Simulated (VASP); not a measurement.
# Sc3Al (Cmmm) in VASP: a series of runs

Sc3Al is run at these levels: PBEsol; tasks: single point.

Everything below comes from runs of VASP 6.6.1. Logs are shortened: lines on timing, memory, paths and dates and some standing lists are left out, and cuts for length are marked.

### 1 The cell of the first run

The structure is orthorhombic, space group Cmmm (No. 65). Conventional cell: a = 5.916 Å, b = 6.458 Å, c = 4.375 Å, α = 90.00°, β = 90.00°, γ = 90.00°. Within 3.9 Å of Sc (site symmetry 2/m) lie 8 Sc at 2.96 to 3.23 Å and 4 Al at 3.09 Å. Sc (site symmetry mmm) has 4 Al at 2.96 to 3.23 Å and 8 Sc at 3.09 Å within 3.9 Å. Within 3.9 Å of Al (site symmetry mmm) lie 12 Sc at 2.96 to 3.23 Å.

### 2 Single point, PBEsol (strain +0.0875 x Voigt [0, 0, 0, 1, 0, 0])

INCAR

```
PREC     = Accurate       # precision mode
ENCUT    = 520            # plane-wave cutoff, eV
EDIFF    = 1E-6           # SCF threshold, eV
ISMEAR   = 0              # smearing method
SIGMA    = 0.15           # smearing width, eV
LREAL    = False          # projectors in reciprocal space
LASPH    = True           # aspherical terms in the spheres
NELM     = 80             # most SCF steps
ALGO     = Fast           # electronic algorithm
ISIF     = 2              # what is computed and relaxed
LWAVE    = False          # write WAVECAR
LCHARG   = False          # write CHGCAR
GGA      = PS             # functional
NBANDS   = 26             # bands
```

KPOINTS

```
Automatic mesh
0
Gamma
  12 12 12
```

POSCAR

```
Sc3Al
1.0
    4.3747949981      0.0000000000      0.0000000000
    0.0000000000      4.3747949981      0.1913972812
    0.0000000000      0.1913972812      4.3747949981
Sc Al
3 1
Direct
    0.5000000000      0.0000000000      0.5000000000
    0.0000000000      0.5000000000      0.5000000000
    0.5000000000      0.5000000000      0.0000000000
    0.0000000000      0.0000000000      0.0000000000
```

Potentials or basis: VASP PAW PBE potentials, release 64 (Sc_sv, Al).

Launch:

```bash
> cat potpaw_PBE.64/Sc_sv/POTCAR potpaw_PBE.64/Al/POTCAR > POTCAR
> mpirun -np 1 vasp_std > vasp.out
```

OUTCAR:

```text
PREC = Accurate
   ENCUT = 520
   EDIFF = 1E-6
   ISMEAR = 0
   LREAL = False
   LASPH = True
   NELM = 80
   ISIF = 2
   GGA = PS

 ion  position               nearest neighbor table
   1  0.500  0.000  0.500-   3 2.96   3 2.96   2 3.09   4 3.09   2 3.09   4 3.09   2 3.09   4 3.09
                             4 3.09   2 3.09   3 3.23   3 3.23
   2  0.000  0.500  0.500-   4 2.96   4 2.96   3 3.09   1 3.09   1 3.09   3 3.09   1 3.09   3 3.09
                             3 3.09   1 3.09   4 3.23   4 3.23
   3  0.500  0.500  0.000-   1 2.96   1 2.96   2 3.09   2 3.09   4 3.09   4 3.09   2 3.09   4 3.09
                             2 3.09   4 3.09   1 3.23   1 3.23
   4  0.000  0.000  0.000-   2 2.96   2 2.96   1 3.09   1 3.09   3 3.09   3 3.09   1 3.09   3 3.09
                             1 3.09   3 3.09   2 3.23   2 3.23

  LATTYP: Found a base centered orthorhombic cell.
 ALAT       =     5.9162177880
 B/A-ratio  =     1.0915032680
 C/A-ratio  =     0.7394580718

  Lattice vectors:

 A1 = (   0.0000000000,  -0.1913972812,  -4.3747949981)
 A2 = (   0.0000000000,   4.3747949981,   0.1913972812)
 A3 = (   4.3747949981,   0.0000000000,   0.0000000000)

Analysis of symmetry for initial positions (statically):
=====================================================================
 Subroutine PRICEL returns:
 Original cell was already a primitive cell.

 Routine SETGRP: Setting up the symmetry group for a
 base centered orthorhombic supercell.

 Subroutine GETGRP returns: Found  8 space group operations
 (whereof  8 operations were pure point group operations)
 out of a pool of  8 trial point group operations.

The static configuration has the point symmetry D_2h.

Analysis of symmetry for dynamics (positions and initial velocities):
=====================================================================
 Subroutine PRICEL returns:
 Original cell was already a primitive cell.

 Routine SETGRP: Setting up the symmetry group for a
 base centered orthorhombic supercell.

 Subroutine GETGRP returns: Found  8 space group operations
 (whereof  8 operations were pure point group operations)
 out of a pool of  8 trial point group operations.

The dynamic configuration has the point symmetry D_2h.

 Subroutine INISYM returns: Found  8 space group operations
 (whereof  8 operations are pure point group operations),
 and found     1 'primitive' translations

----------------------------------------------------------------------------------------

                                     Primitive cell
[... 97 lines left out ...]
   EDIFFG = 0.1E-04   stopping-criterion for IOM
   NSW    =      0    number of steps for IOM
   IBRION =     -1    ionic relax: 0-MD 1-quasi-New 2-CG
   NFREE  =      0    steps in history (QN), initial steepest desc. (CG)
   ISIF   =      2    stress and relaxation
   ISYM   =      2    0-nonsym 1-usesym 2-fastsym
   POTIM  = 0.5000    time-step for ionic-motion
   TEBEG  =    0.0;   TEEND  =   0.0 temperature during run
   PSTRESS=    0.0 pullay stress
   NELECT =      36.0000    total number of electrons
   NUPDOWN=      -1.0000    fix difference up-down
   EMIN   =  10.00;   EMAX   =-10.00  energy-range for DOS
   EFERMI =   0.00;   METHOD = LEGACY
   ISMEAR =     0;   SIGMA  =   0.15  broadening in eV -4-tet -1-fermi 0-gaus
   EFERMI_NEDOS =   21; number of points for ismear=-14 and -15
   IALGO  =     68    algorithm
   IMIX   =      4    mixing-type and parameters
     AMIX     =   0.40;   BMIX     =  1.00
     AMIX_MAG =   1.60;   BMIX_MAG =  1.00
  volume/ion in A,a.u.               =      20.89       140.99
  Fermi-wavevector in a.u.,A,eV,Ry     =   1.236408  2.336473 20.799307  1.528706
  Thomas-Fermi vector in A             =   2.371018
   LORBIT       =      0    0 simple, 1 ext, 2 COOP (PROOUT), +10 PAW based schemes
   GGA     = PS    functional components
   LHFCALC =     F    Hartree Fock is set to
   AEXX    =    0.0000 exact exchange contribution
   IVDW    =     0    specifies the selected vdW correction
   LEPSILON=     F    determine dielectric tensor
   LRPA    =     F    only Hartree local field effects (RPA)
 non-spin polarized calculation
 RMM-DIIS sequential band-by-band and
 Gauss-broadening in eV      SIGMA  =   0.15
  energy-cutoff  :      520.00
  volume of cell :       83.57
 maximum number of plane-waves:      2276
 NGX is ok and might be reduce to    36

 number of electron      35.9999997 magnetization

 Free energy of the ion-electron system (eV)
  ---------------------------------------------------
  ext. energy  EPLUGINS =         0.00000000
  ---------------------------------------------------
  free energy    TOTEN  =       -24.85987013 eV

  energy without entropy =      -24.79735046  energy(sigma->0) =      -24.82861029

 E-fermi :   4.8507     XC(G=0): -10.3652

 val. band max:        4.8481478735   @ k =   0.3333  -0.0833   0.0833
 cond. band min:       4.8513279361   @ k =   0.0833  -0.3333   0.2500
 fundamental gap:      0.0031800626
 Fermi energy:         4.8506672808

 k-point     1 :       0.0000    0.0000    0.0000
  band No.  band energies     occupation
      1     -44.2444      2.00000
      2     -44.1275      2.00000
      3     -44.1154      2.00000
      4     -23.2552      2.00000
      5     -23.1671      2.00000
      6     -23.1009      2.00000
[... 685 lines left out ...]
     25       7.6723      0.00000
     26       8.0101      0.00000

 [... further k-points ...]

------------------------ aborting loop because EDIFF is reached ----------------------------------------

  FORCE on cell =-STRESS in cart. coord.  units (eV):
  Direction    XX          YY          ZZ          XY          YZ          ZX
  --------------------------------------------------------------------------------------
  -------------------------------------------------------------------------------------
  Total        0.0194420      0.4285775      0.4285775      0.0000000     -2.5639561      0.0000000
  in kB        0.3727432      8.2167282      8.2167282      0.0000000    -49.1564045      0.0000000
  external PRESSURE =       5.6020666 kB  Pullay stress =       0.0000000 kB

 VOLUME and BASIS-vectors are now :
 -----------------------------------------------------------------------------
  energy-cutoff  :      520.00
  volume of cell :       83.57
      direct lattice vectors                 reciprocal lattice vectors
     4.374794998  0.000000000  0.000000000     0.228582139  0.000000000  0.000000000
     0.000000000  4.374794998  0.191397281     0.000000000  0.229020499 -0.010019647
     0.000000000  0.191397281  4.374794998     0.000000000 -0.010019647  0.229020499

 POSITION                                       TOTAL-FORCE (eV/Angst)
 -----------------------------------------------------------------------------------
      2.18740      0.09570      2.18740         0.000000      0.000000     -0.000000
      0.00000      2.28310      2.28310         0.000000     -0.000000     -0.000000
      2.18740      2.18740      0.09570         0.000000     -0.000000     -0.000000
      0.00000      0.00000      0.00000         0.000000     -0.000000      0.000000
 -----------------------------------------------------------------------------------
    total drift:                                0.000000      0.000000      0.000000

  FREE ENERGIE OF THE ION-ELECTRON SYSTEM (eV)
  ---------------------------------------------------
  free  energy   TOTEN  =       -24.8598701250 eV

  energy  without entropy=      -24.7973504624  energy(sigma->0) =      -24.82861029
```

OSZICAR:

```text
N       E                     dE             d eps       ncg     rms          rms(c)
DAV:   1     0.640561915842E+03    0.64056E+03   -0.16151E+04 15788   0.141E+03
DAV:   2     0.114247600446E+02   -0.62914E+03   -0.61986E+03 20684   0.631E+02
DAV:   3    -0.265327311977E+02   -0.37957E+02   -0.37214E+02 25730   0.203E+02
DAV:   4    -0.277160070902E+02   -0.11833E+01   -0.11630E+01 26334   0.351E+01
DAV:   5    -0.277435798734E+02   -0.27573E-01   -0.27539E-01 26448   0.661E+00    0.115E+01
RMM:   6    -0.247791250006E+02    0.29645E+01   -0.62600E+00 17446   0.237E+01    0.333E+00
RMM:   7    -0.249276905377E+02   -0.14857E+00   -0.63282E+00 20868   0.131E+01    0.162E+00
RMM:   8    -0.248467571505E+02    0.80933E-01   -0.43128E-01 18241   0.629E+00    0.130E+00
RMM:   9    -0.248568642975E+02   -0.10107E-01   -0.24081E-01 22750   0.214E+00    0.304E-01
RMM:  10    -0.248594887041E+02   -0.26244E-02   -0.38792E-02 25204   0.904E-01    0.256E-01
RMM:  11    -0.248595577935E+02   -0.69089E-04   -0.79368E-03 22049   0.628E-01    0.179E-01
RMM:  12    -0.248599067300E+02   -0.34894E-03   -0.34121E-03 25768   0.304E-01    0.668E-02
RMM:  13    -0.248598472975E+02    0.59432E-04   -0.71422E-04 24238   0.138E-01    0.501E-02
RMM:  14    -0.248598663645E+02   -0.19067E-04   -0.23755E-04 22529   0.792E-02    0.115E-02
RMM:  15    -0.248598670787E+02   -0.71417E-06   -0.68566E-05 21112   0.457E-02    0.951E-03
RMM:  16    -0.248598693742E+02   -0.22955E-05   -0.24605E-05 19374   0.278E-02    0.110E-02
RMM:  17    -0.248598701250E+02   -0.75083E-06   -0.69648E-06 16994   0.180E-02
   1 F= -.24859870E+02 E0= -.24828610E+02  d E =-.625197E-01
```

stdout:

```text
POSCAR found type information on POSCAR ScAl
 POSCAR found :  2 types and       4 ions
 scaLAPACK will be used
 -----------------------------------------------------------------------------
|                                                                             |
|                                                                             |
|     You enforced a specific xc type in the INCAR file but a different       |
|     I HOPE YOU KNOW WHAT YOU ARE DOING!                                     |
|                                                                             |
 -----------------------------------------------------------------------------

 LDA part: xc-table for (Slater+PW92), standard interpolation
 POSCAR, INCAR and KPOINTS ok, starting setup
 FFT: planning ... GRIDC
 FFT: planning ... GRID_SOFT
 FFT: planning ... GRID
 WAVECAR not read
 entering main loop
```

It took 20 min on 1 thread of Intel Xeon 8259CL, shared host; peak memory 0.62 GiB.

Results:

| Property | Result |
| --- | --- |
| Free energy | -24.8599 eV |
| Pressure | 0.6 GPa |
| Band gap on the k mesh | zero (bands 18 and 19 overlap by 1.10 eV) |

Caveat: the cell differs from its parent crystal (strain +0.0875 x Voigt [0, 0, 0, 1, 0, 0]); the PAW data sets were made with another functional, which shifts forces and pressure a little.

### 3 Single point, PBEsol (strain -0.0500 x Voigt [0, 0, 0, 1, 0, 0])

INCAR

```
PREC = Accurate ; ENCUT = 520
EDIFF = 1E-6 ; ISMEAR = 0
SIGMA = 0.15 ; LREAL = F
LASPH = T ; NELM = 80
ALGO = Fast ; ISIF = 2
LWAVE = F ; LCHARG = T
GGA = PS ; LELF = T
LVHAR = T ; NBANDS = 26
```

KPOINTS is that of step 2.

POSCAR: that of step 2 with these lines changed.

```diff
@@ -3,4 +3,4 @@
     4.3747949981      0.0000000000      0.0000000000
-    0.0000000000      4.3747949981      0.1913972812
-    0.0000000000      0.1913972812      4.3747949981
+    0.0000000000      4.3747949981     -0.1093698750
+    0.0000000000     -0.1093698750      4.3747949981
 Sc Al
```

Potentials or basis: VASP PAW PBE potentials, release 64 (Sc_sv, Al).

Launch:

```bash
> cat potpaw_PBE.64/Sc_sv/POTCAR potpaw_PBE.64/Al/POTCAR > POTCAR
> mpirun -np 1 vasp_std > vasp.out
```

Run time: 21 min. Hardware: 1 thread of Intel Xeon 8259CL, shared host; peak memory 0.62 GiB.

The run converged. Its results:

| Quantity | Value |
| --- | --- |
| Free energy | -24.9353 eV |
| Pressure | 0.3 GPa |
| Band gap on the k mesh | zero (bands 18 and 19 overlap by 1.19 eV) |

Stress tensor (GPa, compression positive):
```
0.08 0.00 0.00
0.00 0.34 2.76
0.00 2.76 0.34
```

Levels at points of the mesh, in eV from the Fermi level:
| k point | band 15 | band 16 | band 17 | band 18 | band 19 | band 20 | band 21 | band 22 |
| --- | --- | --- | --- | --- | --- | --- | --- | --- |
| (0.00, 0.00, 0.00) | -1.06 | -1.05 | -0.50 | -0.45 | -0.37 | 0.68 | 0.71 | 0.78 |
| (0.50, 0.00, 0.00) | -1.36 | -0.88 | -0.72 | 0.08 | 0.19 | 0.87 | 0.97 | 1.59 |
| (0.00, 0.50, 0.00) | -1.36 | -0.81 | -0.79 | 0.09 | 0.17 | 0.92 | 0.93 | 1.62 |
| (0.50, 0.50, 0.00) | -2.81 | -1.46 | -0.96 | 0.22 | 0.49 | 0.52 | 1.14 | 1.15 |
| (0.00, 0.50, 0.50) | -2.67 | -1.45 | -0.96 | 0.23 | 0.33 | 0.65 | 1.13 | 1.17 |
| (0.50, 0.50, 0.50) | -1.50 | -1.41 | -1.22 | -1.11 | -0.96 | 0.58 | 1.28 | 1.45 |

Caveat: the cell differs from its parent crystal (strain -0.0500 x Voigt [0, 0, 0, 1, 0, 0]); the PAW data sets were made with another functional, which shifts forces and pressure a little.
